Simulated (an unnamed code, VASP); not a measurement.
## One calculation of Zr2TaGe2, two programs

INCAR

```
ALGO = Normal
EDIFF = 1E-6
EDIFFG = -0.04
ENCUT = 600
GGA = PE
IBRION = 2
ISIF = 3
ISMEAR = 0
LASPH = T
LCHARG = F
LREAL = F
LWAVE = F
NELM = 60
NSW = 90
PREC = Accurate
SIGMA = 0.1
```

File KPOINTS:

```
k-points
0
Gamma
  6 6 4
```

File POSCAR:

```
Zr2TaGe2
1.0
    4.2550778600      0.0000000000      0.0000000000
   -2.1275389300      3.6850055200      0.0000000000
    0.0000000000      0.0000000000      5.5446776900
Zr Ta Ge
2 1 2
Direct
    0.3333333300      0.6666666700      0.0000000000
    0.6666666700      0.3333333300      0.0000000000
    0.0000000000      0.0000000000      0.5000000000
    0.3333333300      0.6666666700      0.5000000000
    0.6666666700      0.3333333300      0.5000000000
```

Input for the unnamed code:

```yaml
crystal:
  lattice:
    - [4.25507786, 0.0, 0.0]
    - [-2.12753893, 3.68500552, 0.0]
    - [0.0, 0.0, 5.54467769]
  atoms:
    - { symbol: Zr, position: [0.33333333, 0.66666667, 0.0] }
    - { symbol: Zr, position: [0.66666667, 0.33333333, 0.0] }
    - { symbol: Ta, position: [0.0, 0.0, 0.5] }
    - { symbol: Ge, position: [0.33333333, 0.66666667, 0.5] }
    - { symbol: Ge, position: [0.66666667, 0.33333333, 0.5] }
basis:
  ecutwfc: 420
kpoints:
  mp_grid: { grid: [6, 6, 4] }
hamiltonian:
  xc: pbe
scf:
  occupations: { method: gaussian, width: 0.1 }
  lower_state_search: "off"
output:
  forces: true
  stress: true
  eigenvalues: true
relax:
  adjacent_minimum: "off"
  f_tol: 0.04
  max_steps: 70
  cell: { stress_tol: 0.4 }
```

Alike in both runs: task relaxation of cell and atoms; functional PBE; k mesh 6 × 6 × 4; occupations gaussian, width 0.1 eV; no spin polarisation.

|  | VASP | unnamed code |
| --- | --- | --- |
| version | VASP 6.6.1 | unnamed code |
| potentials or method | VASP PAW PBE potentials, release 64 (Zr_sv, Ta_pv, Ge_d) | scalar-relativistic, plane waves, PAW |
| plane-wave cutoff (eV) | 600 | 420 |
| valence electrons in the cell | 63 | 65 |

```tsv
	VASP	unnamed code	unnamed code less VASP
gap on the k mesh at the Fermi level, each at its own relaxed structure (eV)	none	none	-
relaxed volume (Å³/atom)	21.49	21.45	-0.048
relaxed length of the cell vector where the two differ most in proportion (Å)	5.283	5.278	-0.0045
```

A gap of «none» marks a metal or a gap that the smearing closes. VASP's potentials hold 63 valence electrons a cell and the unnamed code's 65, so a difference there can come from the potentials and not from the codes.

Neither program's run includes spin-orbit coupling. Noted on VASP's run: the volume moved by over 15 %.

Cost of the runs:

|  | unnamed code | VASP |
| --- | --- | --- |
| wall time | 48 s | not given |
| run on | 1 thread | 1 core |
| processor | AMD EPYC (Zen 3) | Intel Xeon Platinum 8259CL (Skylake/Cascade Lake) |
| launch command | `dft run input.yaml --threads 1 --pin off --max-ram 2560MiB --backend cpu --events-out ev --progress --plain --runs-dir out` | `mpirun -np 1 vasp_std > vasp.out` |

Each run was timed once on a host shared with other jobs, which can slow it. The unnamed code's time covers its whole relaxation, of 8 steps. The unnamed code was a development build.
